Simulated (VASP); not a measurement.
**SiO2: single point with PBE**

The system is SiO2.

```xyz
21
Lattice="6.6429 -0.3072 -0.0954 -0.3072 7.1980 -0.1658 -0.0954 -0.1658 6.9363" Properties=species:S:1:pos:R:3 pbc="T T T"
Si    4.1604    0.9793    2.0787
Si    2.0934    2.5224   -0.1931
Si    4.4294    3.7886    2.7791
Si    0.3656    7.2558    4.5860
Si    4.2038    6.1259    4.4073
Si    6.6931    7.6163    1.3524
Si    2.0709    5.7613   -0.4156
O     1.1370    5.6094    5.1254
O     1.3137    1.4603    5.3544
O     3.9941    4.6309    1.4123
O     2.1155    3.8596    6.7807
O     1.4656    6.9388    0.7615
O     3.7422    0.0394    3.1470
O     5.5980    6.4778    5.0012
O     0.5851    7.6572    3.0040
O     3.3115    1.6527    0.8757
O     0.6024    2.2157    0.7943
O     4.5364    4.5248    4.2543
O     5.4353    0.2393    1.3806
O     3.2948    6.2833   -1.2233
O     5.0015    2.3729    2.8304
```

* Program: VASP 6.6.1
* Task: single point
* Functional: PBE
* Potentials or basis: VASP PAW PBE potentials, release 64 (Si, O)
* Cutoff: 520 eV
* k mesh: 1 × 1 × 1, shifted
* Occupations: fermi-dirac, width 0.2482 eV
* Spin: no spin polarisation
* Dipole correction: no
* Further INCAR settings: LREAL = Auto; ALGO = Normal; EDIFF = 1e-06; NBANDS = 72; ISYM = -1

```json
{
  "Pressure": "-3.3 GPa",
  "Largest force": "9.571 eV/Å"
}
```

Forces on the atoms (eV/Å):
```
Si   3.073  4.503 -4.693
Si  -3.537 -6.815  3.198
Si  -1.550  5.252 -3.661
Si   4.519 -1.066  0.007
Si  -4.278  0.518  0.142
Si   3.969  0.772 -1.485
Si  -2.763 -0.647  1.385
O   -3.766  2.696 -1.766
O    1.956  0.936  1.926
O    1.347 -1.761  4.138
O    0.058  4.945 -1.075
O   -1.448 -2.499 -1.479
O   -0.870 -5.564  7.739
O    0.161  2.650  0.407
O   -1.362 -0.414 -0.071
O   -1.335  1.914 -1.666
O    2.022 -1.523  0.633
O   -0.975 -1.037 -2.224
O    0.113 -0.945 -0.589
O    4.962  2.033 -0.947
O   -0.296 -3.947  0.079
```

Stress tensor (GPa, compression positive):
```
 4.60  7.60 -3.52
 7.60 -5.12  4.39
-3.52  4.39 -9.31
```

Levels at points of the mesh, in eV from the Fermi level:
```tsv
k point	band 53	band 54	band 55	band 56	band 57	band 58	band 59	band 60
(0.25, 0.25, 0.25)	-2.30	-2.05	-1.76	-1.65	1.49	2.39	2.58	3.26
```

It took 2 min on 1 thread of Intel Xeon 8259CL, on a shared host, peak memory 0.31 GiB.

Caveat: the atoms stand as in a frame of molecular dynamics.
